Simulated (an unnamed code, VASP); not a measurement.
Two plane-wave programs on Be6S

```xyz
7
Lattice="3.9500 0.0000 0.0000 -1.9750 3.4208 0.0000 0.0000 0.0000 5.0000" Properties=species:S:1:pos:R:3 pbc="T T T"
Be    0.0000    0.0000    3.1000
Be    1.3167    2.2806    1.5000
Be   -0.6583    1.1402    1.5000
Be    1.3165    0.0000    1.5000
Be    1.9750    1.1403    3.1000
Be    0.0000    2.2805    3.1000
S     0.0000    0.0000    0.0000
```

Alike in both runs: task relaxation of cell and atoms; functional PBE; k mesh 5 × 5 × 3; occupations gaussian, width 0.2 eV; no spin polarisation.

|  | VASP | unnamed code |
| --- | --- | --- |
| version | VASP 6.6.1 | unnamed code |
| potentials or method | VASP PAW PBE potentials, release 64 (Be, S), cutoff 600 eV | scalar-relativistic, plane waves, PAW |
| valence electrons in the cell | 18 | 18 |

```tsv
	VASP	unnamed code	unnamed code less VASP
gap on the k mesh at the Fermi level, each at its own relaxed structure (eV)	none	none	-
relaxed volume (Å³/atom)	11.32	11.28	-0.047
relaxed cell length with the largest relative difference (Å)	5.917	5.902	-0.0145
```

A gap of «none» marks a metal or a gap that the smearing closes.

The k mesh is coarse, so the values compare programs but aren't converged. Noted on VASP's run: the volume moved by over 15 %.

Time and hardware:

|  | VASP | unnamed code |
| --- | --- | --- |
| wall time | not given | 24 s |
| run on | 1 core | 1 thread |
| processor | Intel Xeon 6975P-C (Granite Rapids) | Intel Xeon at 2.5 GHz (Skylake/Cascade Lake) |
| launch command | `mpirun -np 1 vasp_std > vasp.out` | `dft run input.yaml --threads 1 --pin off --max-ram 2560MiB --backend cpu --events-out ev --progress --plain --runs-dir out` |

Each time is that of a single run on a shared host, so it is rough. The unnamed code's time covers its whole relaxation, of 7 steps. The unnamed code was a development build. These times show the scale of the cost.
